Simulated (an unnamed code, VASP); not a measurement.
**Al2GaN3 in VASP and in the unnamed code**

```
Al Ga N
1.0
     4.73627   -2.73321    0.00000
     4.73627    2.73321    0.00000
     0.00000    0.00000    5.10255
Al Ga N
4 2 6
Direct
  0.83358 0.50216 0.00026
  0.49784 0.16642 0.00026
  0.50216 0.83358 0.50026
  0.16642 0.49784 0.50026
  0.16914 0.83086 0.00079
  0.83086 0.16914 0.50079
  0.16679 0.49071 0.87505
  0.50929 0.83321 0.87505
  0.82453 0.17547 0.88860
  0.17547 0.82453 0.38860
  0.49071 0.16679 0.37505
  0.83321 0.50929 0.37505
```

Alike in both runs: functional PBE; k mesh 6 × 6 × 6; occupations gaussian, width 0.02 eV; no spin polarisation.

The unnamed code relaxed the structure, and its values are those at the end. VASP's run is a single point on that final structure, the one shown.

```csv
,VASP,unnamed code
version,VASP 6.6.1,unnamed code
potentials or method,"VASP PAW PBE potentials, release 64 (Al, Ga_d, N), cutoff 520 eV","scalar-relativistic, plane waves, PAW"
valence electrons in the cell,68,68
```

```csv
,VASP,unnamed code,unnamed code less VASP
gap on the k mesh at the Fermi level (eV),3.24,3.23,-0.008
least direct gap on the mesh (eV),3.24,3.23,-0.008
pressure (GPa),-0.1,0.0,+0.14
rms of the force components (eV/Å),0.010,0.002,-0.0078
```

How long it took:

|  | VASP | unnamed code |
| --- | --- | --- |
| wall time | not given | 238 s |
| run on | 1 core | 1 thread |
| processor | AMD EPYC 7R13 (Zen 3) | Arm Neoverse N1 |
| launch command | `mpirun -np 1 vasp_std > vasp.out` | `dft run input.yaml --threads 1 --pin off --max-ram 2560MiB --backend cpu --events-out ev --progress --plain --runs-dir out` |

Each time is that of a single run on a host shared with other jobs, which can slow it. The unnamed code's time covers its whole relaxation, of 4 steps. The unnamed code was a development build.
